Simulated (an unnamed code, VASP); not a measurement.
**BaTiO3 in VASP and in the unnamed code**

```
Ba Ti O
1.0
     3.83433    0.00000    0.00000
     0.00000    3.83433    0.00000
     0.00000    0.00000    4.12299
Ba Ti O
1 1 3
Direct
  0.00000 0.00000 0.00000
  0.50000 0.50000 0.50000
  0.50000 0.50000 0.00000
  0.50000 0.00000 0.50000
  0.00000 0.50000 0.50000
```

Change from the starting cell: epitaxial_xy strain -4.0%.

Alike in both runs: task single point; functional HSE06; k mesh 4 × 4 × 4; no spin polarisation.

|  | VASP | unnamed code |
| --- | --- | --- |
| version | VASP 6.6.1 | unnamed code |
| potentials or method | VASP PAW PBE potentials, release 64 (Ba_sv, Ti_sv, O) | plane waves, PAW |
| plane-wave cutoff (eV) | 520 | 420 |
| occupations | gaussian, width 0.01 eV | fixed |
| valence electrons in the cell | 40 | 40 |

VASP gave:

| Item | Value |
| --- | --- |
| gap on the k mesh at the Fermi level (eV) | 3.13 |
| pressure (GPa) | 11.1 |
| traceless stress, the component that is largest in VASP (GPa) | -11.35 |

Question: Estimate the unnamed code's values.

Answer: gap on the k mesh at the Fermi level (eV): 3.20; pressure (GPa): 9.0; traceless stress, the component that is largest in VASP (GPa): -10.95.

The unnamed code's warnings: stress exchange threshold loose, stress scf threshold loose.

Spin-orbit coupling is off throughout.

Time and hardware:

|  | VASP | unnamed code |
| --- | --- | --- |
| wall time | not given | 42 s |
| run on | 4 cores (one MPI rank each) | 2 threads |
| processor | virtual AMD Turin | AMD EPYC 7R13 (Zen 3) |
| GPUs | none | 1 NVIDIA H100 GPU |
| launch command | `mpirun -np 4 vasp_std > vasp.out` | not recorded |

Each run was timed once on a host shared with other jobs, which can slow it. A time includes anything else that the run computed. The unnamed code was a development build.
